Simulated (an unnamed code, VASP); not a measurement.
Na in VASP and in the unnamed code

```xyz
4
Lattice="3.6986 0.0000 0.0000 -1.8493 3.2031 0.0000 0.0000 0.0000 12.0151" Properties=species:S:1:pos:R:3 pbc="T T T"
Na    0.0000    0.0000   12.0151
Na    0.0000    0.0000    6.0076
Na    0.0000    2.1354    3.0038
Na    1.8493    1.0677    9.0113
```

Alike in both runs: task single point; functional PBE; k mesh 11 × 11 × 3; occupations fermi-dirac, width 0.1 eV; no spin polarisation.

```csv
,VASP,unnamed code
version,VASP 6.6.1,unnamed code
potentials or method,"VASP PAW PBE potentials, release 64 (Na_pv)","plane waves (420 eV) with PAW, scalar-relativistic"
plane-wave cutoff (eV),520,420
valence electrons in the cell,28,36
```

```csv
,VASP,unnamed code,unnamed code less VASP
pressure (GPa),0.4,0.4,0.00
"traceless stress, the component that is largest in VASP (GPa)",0.15,0.15,+0.001
```

VASP's potentials hold 28 valence electrons a cell and the unnamed code's 36, so a difference there can come from the potentials and not from the codes.

Time and hardware:

- unnamed code: 7.6 s of wall time on 1 thread of an Intel Xeon Platinum 8259CL (Skylake/Cascade Lake), started by `dft run input.yaml --threads 1 --pin off --max-ram 3584MiB --backend cpu --events-out ev --progress --plain --runs-dir out`.

Each time is that of a single run on a host shared with other jobs, which can slow it. A run may also have computed things that aren't shown. The unnamed code was a development build. These times show the scale of the cost.
